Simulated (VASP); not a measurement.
# Ni (Im-3m) in VASP: notebook

Runs on Ni. Level: PBEsol. Tasks: single point.

Everything below comes from runs of VASP 6.6.1. Logs are shortened: lines on timing, memory, paths and dates and some standing lists are left out, and cuts for length are marked.

### Step 1. The cell of the first run

The structure is cubic, space group Im-3m (No. 229). Conventional cell: a = 2.640 Å, b = 2.640 Å, c = 2.640 Å, α = 90.00°, β = 90.00°, γ = 90.00°. Within 3.0 Å of Ni (site symmetry m-3m) lie 14 Ni at 2.29 to 2.64 Å.

This isn't the form of Ni at room conditions, which is fcc.

### Step 2. Single point, PBEsol, collinear spin, ferromagnetic start (9.20 Å³/atom)

The input, INCAR:

```
SYSTEM = Ni
  PREC = Accurate
  ENCUT = 520
  EDIFF = 1E-6
  ISMEAR = 0
  SIGMA = 0.1
  LREAL = .FALSE.
  LASPH = .TRUE.
  NELM = 150
  ALGO = Fast
  ISIF = 2
  LWAVE = .FALSE.
  LCHARG = .FALSE.
  ISPIN = 2
  MAGMOM = 0.6
  LORBIT = 11
  LMAXMIX = 4
  GGA = PS
  NBANDS = 15
```

The input, KPOINTS:

```
regular mesh
0
G
  22 22 22
  0 0 0
```

The input, POSCAR:

```
Ni
1.0
   -1.3200723754      1.3200723754      1.3200723754
    1.3200723754     -1.3200723754      1.3200723754
    1.3200723754      1.3200723754     -1.3200723754
Ni
1
Direct
    0.0000000000      0.0000000000      0.0000000000
```

Potentials or basis: VASP PAW PBE potentials, release 64 (Ni).

Started as:

```sh
$ cat potpaw_PBE.64/Ni/POTCAR > POTCAR
$ mpirun -np 1 vasp_std > vasp.out
```

OUTCAR:

```text
SYSTEM = Ni
   PREC = Accurate
   ENCUT = 520
   EDIFF = 1E-6
   ISMEAR = 0
   LREAL = .FALSE.
   LASPH = .TRUE.
   NELM = 150
   ISIF = 2
   ISPIN = 2
   LORBIT = 11
   GGA = PS

 ion  position               nearest neighbor table
   1  0.000  0.000  0.000-

  LATTYP: Found a body centered cubic cell.
 ALAT       =     2.6401447508

  Lattice vectors:

 A1 = (  -1.3200723754,   1.3200723754,   1.3200723754)
 A2 = (   1.3200723754,  -1.3200723754,   1.3200723754)
 A3 = (   1.3200723754,   1.3200723754,  -1.3200723754)

Analysis of symmetry for initial positions (statically):
=====================================================================
 Subroutine PRICEL returns:
 Original cell was already a primitive cell.

 Routine SETGRP: Setting up the symmetry group for a
 body centered cubic supercell.

 Subroutine GETGRP returns: Found 48 space group operations
 (whereof 48 operations were pure point group operations)
 out of a pool of 48 trial point group operations.

The static configuration has the point symmetry O_h .

Analysis of symmetry for dynamics (positions and initial velocities):
=====================================================================
 Subroutine PRICEL returns:
 Original cell was already a primitive cell.

 Routine SETGRP: Setting up the symmetry group for a
 body centered cubic supercell.

 Subroutine GETGRP returns: Found 48 space group operations
 (whereof 48 operations were pure point group operations)
 out of a pool of 48 trial point group operations.

The dynamic configuration has the point symmetry O_h .

Analysis of structural, dynamic, and magnetic symmetry:
=====================================================================
 Subroutine PRICEL returns:
 Original cell was already a primitive cell.

 Routine SETGRP: Setting up the symmetry group for a
 body centered cubic supercell.

 Subroutine GETGRP returns: Found 48 space group operations
 (whereof 48 operations were pure point group operations)
 out of a pool of 48 trial point group operations.

The overall configuration has the point symmetry O_h .

 Subroutine INISYM returns: Found 48 space group operations
 (whereof 48 operations are pure point group operations),
 and found     1 'primitive' translations

----------------------------------------------------------------------------------------

                                     Primitive cell

  volume of cell :       9.2014

  direct lattice vectors                    reciprocal lattice vectors
    -1.320072375  1.320072375  1.320072375     0.000000000  0.378767111  0.378767111
     1.320072375 -1.320072375  1.320072375     0.378767111  0.000000000  0.378767111
     1.320072375  1.320072375 -1.320072375     0.378767111  0.378767111  0.000000000

  length of vectors
     2.286432424  2.286432424  2.286432424     0.535657585  0.535657585  0.535657585

  position of ions in fractional coordinates (direct lattice)
     0.000000000  0.000000000  0.000000000

  ion indices of the primitive-cell ions
   primitive index   ion index
                 1           1

----------------------------------------------------------------------------------------

 KPOINTS: regular mesh

Automatic generation of k-mesh.
 Grid dimensions read from file:
 generate k-points for:   22   22   22

 Generating k-lattice:

  Cartesian coordinates                     Fractional coordinates (reciprocal lattice)
     0.000000000  0.017216687  0.017216687     0.045454545  0.000000000  0.000000000
     0.017216687  0.000000000  0.017216687     0.000000000  0.045454545  0.000000000
     0.017216687  0.017216687  0.000000000     0.000000000  0.000000000  0.045454545

  Length of vectors
     0.024348072  0.024348072  0.024348072

  Shift w.r.t. Gamma in fractional coordinates (k-lattice)
     0.000000000  0.000000000  0.000000000

 Subroutine IBZKPT returns following result:
 ===========================================

 Found    328 irreducible k-points:

 Following reciprocal coordinates:
            Coordinates               Weight
  0.000000  0.000000  0.000000      1.000000
  0.045455  0.000000  0.000000     12.000000
  0.090909  0.000000  0.000000     12.000000
  0.136364  0.000000  0.000000     12.000000
  0.181818  0.000000  0.000000     12.000000
  0.227273  0.000000  0.000000     12.000000
[... 16 lines left out ...]
  0.090909  0.090909  0.000000     24.000000
  0.136364  0.090909  0.000000     48.000000
 [... further k-points ...]
   k-points           NKPTS =    328   k-points in BZ     NKDIM =    328   number of bands    NBANDS=     15
   number of dos      NEDOS =    301   number of ions     NIONS =      1
   total plane-waves  NPLWV =   5832
   dimension x,y,z NGX =    18 NGY =   18 NGZ =   18
   dimension x,y,z NGXF=    36 NGYF=   36 NGZF=   36
   ions per type =               1
   NGX,Y,Z   is equivalent  to a cutoff of  13.09, 13.09, 13.09 a.u.
   NGXF,Y,Z  is equivalent  to a cutoff of  26.18, 26.18, 26.18 a.u.
 SYSTEM =  Ni
   PREC   = accura    normal or accurate (medium, high low for compatibility)
   ISTART =      0    job   : 0-new  1-cont  2-samecut
   ICHARG =      2    charge: 1-file 2-atom 10-const
   ISPIN  =      2    spin polarized calculation?
   LNONCOLLINEAR =      F non collinear calculations
   LSORBIT =      F    spin-orbit coupling
   LASPH  =      T    aspherical Exc in radial PAW
   ENCUT  =  520.0 eV  38.22 Ry    6.18 a.u.   4.25  4.25  4.25*2*pi/ulx,y,z
   NELM   =    150;   NELMIN=  2; NELMDL= -5     # of ELM steps
   EDIFF  = 0.1E-05   stopping-criterion for ELM
   LREAL  =      F    real-space projection
   EDIFFG = 0.1E-04   stopping-criterion for IOM
   NSW    =      0    number of steps for IOM
   IBRION =     -1    ionic relax: 0-MD 1-quasi-New 2-CG
   NFREE  =      0    steps in history (QN), initial steepest desc. (CG)
   ISIF   =      2    stress and relaxation
   ISYM   =      2    0-nonsym 1-usesym 2-fastsym
   POTIM  = 0.5000    time-step for ionic-motion
   TEBEG  =    0.0;   TEEND  =   0.0 temperature during run
   PSTRESS=    0.0 pullay stress
   NELECT =      10.0000    total number of electrons
   NUPDOWN=      -1.0000    fix difference up-down
   EMIN   =  10.00;   EMAX   =-10.00  energy-range for DOS
   EFERMI =   0.00;   METHOD = LEGACY
   ISMEAR =     0;   SIGMA  =   0.10  broadening in eV -4-tet -1-fermi 0-gaus
   EFERMI_NEDOS =   21; number of points for ismear=-14 and -15
   IALGO  =     68    algorithm
   IMIX   =      4    mixing-type and parameters
     AMIX     =   0.40;   BMIX     =  1.00
     AMIX_MAG =   1.60;   BMIX_MAG =  1.00
  volume/ion in A,a.u.               =       9.20        62.09
  Fermi-wavevector in a.u.,A,eV,Ry     =   1.683154  3.180699 38.545389  2.833006
  Thomas-Fermi vector in A             =   2.766405
   LORBIT       =     11    0 simple, 1 ext, 2 COOP (PROOUT), +10 PAW based schemes
   GGA     = PS    functional components
   LHFCALC =     F    Hartree Fock is set to
   AEXX    =    0.0000 exact exchange contribution
   IVDW    =     0    specifies the selected vdW correction
   LEPSILON=     F    determine dielectric tensor
   LRPA    =     F    only Hartree local field effects (RPA)
 spin polarized calculation
 RMM-DIIS sequential band-by-band and
 Gauss-broadening in eV      SIGMA  =   0.10
  energy-cutoff  :      520.00
  volume of cell :        9.20
 maximum number of plane-waves:       256
 NGX is ok and might be reduce to    18

 number of electron      10.0000000 magnetization       0.6000000

 number of electron       9.9999990 magnetization       0.1158881

 Free energy of the ion-electron system (eV)
  ---------------------------------------------------
  ext. energy  EPLUGINS =         0.00000000
  ---------------------------------------------------
  free energy    TOTEN  =        -5.90895315 eV

  energy without entropy =       -5.90069858  energy(sigma->0) =       -5.90482586

 E-fermi :  11.5777     XC(G=0): -14.4576

 val. band max:       11.5770977322   @ k =  -0.4545   0.4545   0.4545
 cond. band min:      11.5808870497   @ k =  -0.2273   0.2273   0.1818
 fundamental gap:      0.0037893175
 Fermi energy:        11.5776920874

 spin component 1

 k-point     1 :       0.0000    0.0000    0.0000
  band No.  band energies     occupation
      1       1.4859      1.00000
      2       9.0981      1.00000
      3       9.0981      1.00000
      4       9.0981      1.00000
      5      10.8295      1.00000
      6      10.8295      1.00000
      7      39.7837      0.00000
      8      39.7837      0.00000
      9      39.7837      0.00000
     10      45.9528      0.00000
     11      45.9528      0.00000
     12      48.7404      0.00000
     13      48.7584      0.00000
     14      48.7584      0.00000
[... 401 lines left out ...]
      2       8.7311      1.00000
      3       8.8549      1.00000
      4      10.0464      1.00000
      5      10.4995      1.00000
      6      10.9193      1.00000
      7      32.9339      0.00000
      8      34.8985      0.00000
      9      39.4433      0.00000
     10      40.2360      0.00000
     11      44.4369      0.00000
     12      45.9931      0.00000
     13      50.7753      0.00000
     14      50.8836      0.00000
     15      55.9603      0.00000

 [... further k-points ...]

 spin component 2

 k-point     1 :       0.0000    0.0000    0.0000
  band No.  band energies     occupation
      1       1.4918      1.00000
      2       9.2373      1.00000
      3       9.2373      1.00000
      4       9.2374      1.00000
      5      10.9281      1.00000
      6      10.9281      1.00000
      7      39.7754      0.00000
      8      39.7754      0.00000
      9      39.7754      0.00000
     10      45.9478      0.00000
     11      45.9478      0.00000
     12      48.7824      0.00000
     13      48.7984      0.00000
     14      48.7984      0.00000
[... 401 lines left out ...]
      2       8.8644      1.00000
      3       8.9841      1.00000
      4      10.1901      1.00000
      5      10.5998      1.00000
      6      11.0195      1.00000
      7      32.9539      0.00000
      8      34.9152      0.00000
      9      39.4742      0.00000
     10      40.2418      0.00000
     11      44.4491      0.00000
     12      46.0185      0.00000
     13      50.8061      0.00000
     14      50.8901      0.00000
     15      56.0449      0.00000

 [... further k-points ...]

------------------------ aborting loop because EDIFF is reached ----------------------------------------

  FORCE on cell =-STRESS in cart. coord.  units (eV):
  Direction    XX          YY          ZZ          XY          YZ          ZX
  --------------------------------------------------------------------------------------
  -------------------------------------------------------------------------------------
  Total        2.1243832      2.1243832      2.1243832      0.0000000     -0.0000000      0.0000000
  in kB      369.9050112    369.9050112    369.9050112      0.0000000     -0.0000000      0.0000000
  external PRESSURE =     369.9050112 kB  Pullay stress =       0.0000000 kB

 VOLUME and BASIS-vectors are now :
 -----------------------------------------------------------------------------
  energy-cutoff  :      520.00
  volume of cell :        9.20
      direct lattice vectors                 reciprocal lattice vectors
    -1.320072375  1.320072375  1.320072375     0.000000000  0.378767111  0.378767111
     1.320072375 -1.320072375  1.320072375     0.378767111  0.000000000  0.378767111
     1.320072375  1.320072375 -1.320072375     0.378767111  0.378767111  0.000000000

 POSITION                                       TOTAL-FORCE (eV/Angst)
 -----------------------------------------------------------------------------------
      0.00000      0.00000      0.00000        -0.000000     -0.000000      0.000000
 -----------------------------------------------------------------------------------
    total drift:                                0.000000      0.000000      0.000000

  FREE ENERGIE OF THE ION-ELECTRON SYSTEM (eV)
  ---------------------------------------------------
  free  energy   TOTEN  =        -5.9089531506 eV

  energy  without entropy=       -5.9006985778  energy(sigma->0) =       -5.90482586

 total charge

# of ion       s       p       d       tot
------------------------------------------
    1        0.572   0.663   8.437   9.672

 magnetization (x)

# of ion       s       p       d       tot
------------------------------------------
    1       -0.001  -0.003   0.118   0.115
```

Run time: 63 s. Hardware: 1 thread of Intel Xeon 6975P-C (Granite Rapids), shared host; peak memory 0.18 GiB.

What came out:

- Free energy: -5.9090 eV
- Pressure: 37.0 GPa
- Net moment: 0.12 μB per cell
- Site moments: Ni +0.12 μB
- Valence electrons inside the program's atomic spheres: Ni 9.67

Levels at points of the mesh, in eV from the Fermi level:
Spin up:
```
           k point  band 2  band 3  band 4  band 5  band 6  band 7  band 8  band 9
(0.00, 0.00, 0.00)   -2.48   -2.48   -2.48   -0.75   -0.75   28.21   28.21   28.21
(0.50, 0.00, 0.00)   -3.69   -0.81   -0.53    0.06    0.45    8.04   20.63   22.71
(0.50, 0.50, 0.50)   -5.10    0.16    0.16    0.16   10.90   10.90   10.90   17.53
```
Spin down:
| k point | band 2 | band 3 | band 4 | band 5 | band 6 | band 7 | band 8 | band 9 |
| --- | --- | --- | --- | --- | --- | --- | --- | --- |
| (0.00, 0.00, 0.00) | -2.34 | -2.34 | -2.34 | -0.65 | -0.65 | 28.20 | 28.20 | 28.20 |
| (0.50, 0.00, 0.00) | -3.57 | -0.69 | -0.43 | 0.07 | 0.61 | 8.12 | 20.63 | 22.74 |
| (0.50, 0.50, 0.50) | -5.04 | 0.32 | 0.32 | 0.32 | 10.92 | 10.92 | 10.92 | 17.56 |

Caveat: the cell stands under pressure; the PAW data sets were made with another functional, which shifts forces and pressure a little.

[end of part 1 of 2]
